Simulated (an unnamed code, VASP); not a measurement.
# AlN: VASP beside the unnamed code

INCAR

```
SYSTEM = AlN
  PREC = Accurate
  ENCUT = 520
  EDIFF = 1E-6
  ISMEAR = 0
  SIGMA = 0.05
  LREAL = .FALSE.
  LASPH = .TRUE.
  NELM = 120
  ALGO = Normal
  ISIF = 2
  LWAVE = .FALSE.
  LCHARG = .TRUE.
  LDIPOL = .TRUE.
  IDIPOL = 3
  DIPOL = 0.5 0.5 0.374
  GGA = PE
  IVDW = 12
  LELF = .TRUE.
  LVHAR = .TRUE.
  LVACPOTAV = .TRUE.
  NBANDS = 16
  GGA_COMPAT = .FALSE.
  NELMDL = -8
```

KPOINTS

```
regular mesh
0
G
  9 9 1
  0 0 0
```

Contents of POSCAR:

```
AlN
1.0
    3.1214342214      0.0000000000      0.0000000000
   -1.5607171107      2.7032413320      0.0000000000
    0.0000000000      0.0000000000     17.5000000000
Al N
2 2
Direct
    0.3333333333      0.6666666667      0.2571428571
    0.3333333333      1.1666666667      0.4914285714
    0.6666666667      0.3333333333      0.2571428571
    0.0000000000      1.5000000000      0.4914285714
```

Input for the unnamed code:

```yaml
crystal:
  lattice:
    - [3.1214342214, 0.0, 0.0]
    - [-1.5607171107, 2.703241332, 0.0]
    - [0.0, 0.0, 17.5]
  atoms:
    - { symbol: Al, position: [0.3333333333, 0.6666666667, 0.2571428571] }
    - { symbol: "N", position: [0.6666666667, 0.3333333333, 0.2571428571] }
    - { symbol: Al, position: [0.3333333333, 1.1666666667, 0.4914285714] }
    - { symbol: "N", position: [0.0, 1.5, 0.4914285714] }
basis:
  ecutwfc: 420
kpoints:
  mp_grid: { grid: [9, 9, 1] }
hamiltonian:
  xc: pbe
  dispersion: d3bj
scf:
  occupations: { method: gaussian, width: 0.05 }
output:
  forces: true
  eigenvalues: true
efield:
  axis: 3
  dipole_correction: true
  ramp_width: 0.04
```

Alike in both runs: task single point; functional PBE; dispersion D3(BJ); k mesh 9 × 9 × 1; occupations gaussian, width 0.05 eV; no spin polarisation.

```csv
,VASP,unnamed code
version,VASP 6.6.1,unnamed code
potentials or method,"VASP PAW PBE potentials, release 64 (Al, N)","scalar-relativistic, plane waves, PAW"
plane-wave cutoff (eV),520,420
valence electrons in the cell,16,16
```

```csv
,VASP,unnamed code,unnamed code less VASP
gap on the k mesh at the Fermi level (eV),2.45,2.46,0.000
least direct gap on the mesh (eV),3.24,3.24,0.000
rms of the force components (eV/Å),0.047,0.047,-0.0001
```

Time and hardware:

|  | VASP | unnamed code |
| --- | --- | --- |
| wall time | not given | 1.6 s |
| run on | 1 core | 4 threads |
| processor | Intel Xeon 8259CL | Arm Neoverse V1 |
| launch command | `mpirun -np 1 vasp_std > vasp.out` | `dft run input.yaml --threads 4 --pin off --max-ram 12288MiB --backend cpu --events-out ev --progress --plain --runs-dir out` |

Each run was timed once on a host shared with other jobs, which can slow it. A time includes anything else that the run computed. The unnamed code was a development build.
